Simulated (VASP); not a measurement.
## Fe: single point with PBE

Fe:

```
Fe
1.0
    -1.45500    1.45500    1.45500
     1.45500   -1.45500    1.45500
     1.45500    1.45500   -1.45500
Fe
1
Direct
  0.00000 0.00000 0.00000
```

```yaml
Program: VASP 6.6.1
Task: single point
Functional: PBE
Potentials_or_basis: VASP PAW PBE potentials, release 64 (Fe)
Cutoff: 600 eV
k_mesh: 13 × 13 × 13
Occupations: gaussian, width 0.1 eV
Spin: collinear spin, ferromagnetic start
Starting_moments: "[3.18] μB"
Fixed_moment: 3.18 μB
```

| Property | Result |
| --- | --- |
| Pressure | 9.3 GPa |
| Net moment | 3.18 μB per cell |
| Site moments | Fe +3.11 μB |
| Valence electrons inside the program's atomic spheres | Fe 7.10 |

Run time: 27 s on 1 thread of Intel Xeon 8481C, with other jobs on the host, peak memory 0.15 GiB.

Caveat: the cell stands under pressure; the total moment is fixed, so each spin has its own Fermi level and the state may be an excited one.
